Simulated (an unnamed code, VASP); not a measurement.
# Two plane-wave programs on CaSe

Contents of POSCAR:

```
CaSe
1.0
    0.0000000000      2.9675306017      2.9675306017
    2.9675306017      0.0000000000      2.9675306017
    2.9675306017      2.9675306017      0.0000000000
Ca Se
1 1
Direct
    0.0000000000      0.0000000000      0.0000000000
    0.5000000000      0.5000000000      0.5000000000
```

Contents of INCAR.step1:

```
  PREC = Accurate
  ENCUT = 520
  EDIFF = 1E-5
  ISMEAR = 0
  SIGMA = 0.01
  LREAL = F
  LASPH = T
  NELM = 80
  ALGO = Normal
  ISIF = 2
  LWAVE = T
  LCHARG = F
  GGA = PE
  NBANDS = 15
```

The input INCAR.step2:

```
  PREC = Accurate
  ENCUT = 520
  EDIFF = 1E-6
  ISMEAR = 0
  SIGMA = 0.01
  LREAL = F
  LASPH = T
  NELM = 80
  ALGO = Normal
  ISIF = 2
  LWAVE = F
  LCHARG = F
  GGA = PE
  LHFCALC = T
  AEXX = 0.1
  HFSCREEN = 0.1
  PRECFOCK = Normal
  ISTART = 1
  NBANDS = 15
```

The input KPOINTS:

```
Automatic mesh
0
Gamma
  4 4 4
```

Input for the unnamed code:

```yaml
crystal:
  lattice:
    - [0.0, 2.9675306017, 2.9675306017]
    - [2.9675306017, 0.0, 2.9675306017]
    - [2.9675306017, 2.9675306017, 0.0]
  atoms:
    - { symbol: Ca, position: [0.0, 0.0, 0.0] }
    - { symbol: Se, position: [0.5, 0.5, 0.5] }
kpoints:
  mp_grid: { grid: [4, 4, 4] }
hamiltonian:
  xc: { exchange: pbe, correlation: pbe, exx: { coeff: 0.1, omega: 0.1 } }
scf:
  occupations: { method: fixed }
  n_extra_bands: 4
output:
  forces: true
  stress: true
  eigenvalues: true
```

Alike in both runs: task single point; functional PBE-based screened hybrid with a share of 0.1 of exact exchange and HFSCREEN = 0.1; k mesh 4 × 4 × 4; no spin polarisation.

|  | VASP | unnamed code |
| --- | --- | --- |
| version | VASP 6.6.1 | unnamed code |
| potentials or method | VASP PAW PBE potentials, release 64 (Ca_sv, Se) | plane waves |
| plane-wave cutoff (eV) | 520 | 420 |
| occupations | gaussian, width 0.01 eV | fixed |
| valence electrons in the cell | 16 | 26 |

```csv
,VASP,unnamed code,unnamed code less VASP
gap on the k mesh at the Fermi level (eV),2.55,2.55,-0.004
pressure (GPa),0.6,0.5,-0.10
```

VASP's potentials were made for PBE, not for PBE-based screened hybrid. VASP's potentials hold 16 valence electrons a cell and the unnamed code's 26, so a difference there can come from the potentials and not from the codes. The unnamed code's warnings: stress exchange threshold loose, stress scf threshold loose.

The k mesh is coarse, so the values compare programs but aren't converged.

Run times:

- unnamed code: 7.9 s of wall time on 4 threads of an Arm Neoverse N1, started by `dft run input.yaml --threads 4 --pin off --max-ram 3686MiB --backend cpu --events-out ev --progress --plain --runs-dir out`.

Each time is that of a single run on a shared host, so it is rough. A run may also have computed things that aren't shown. The unnamed code was a development build. These times show the scale of the cost.
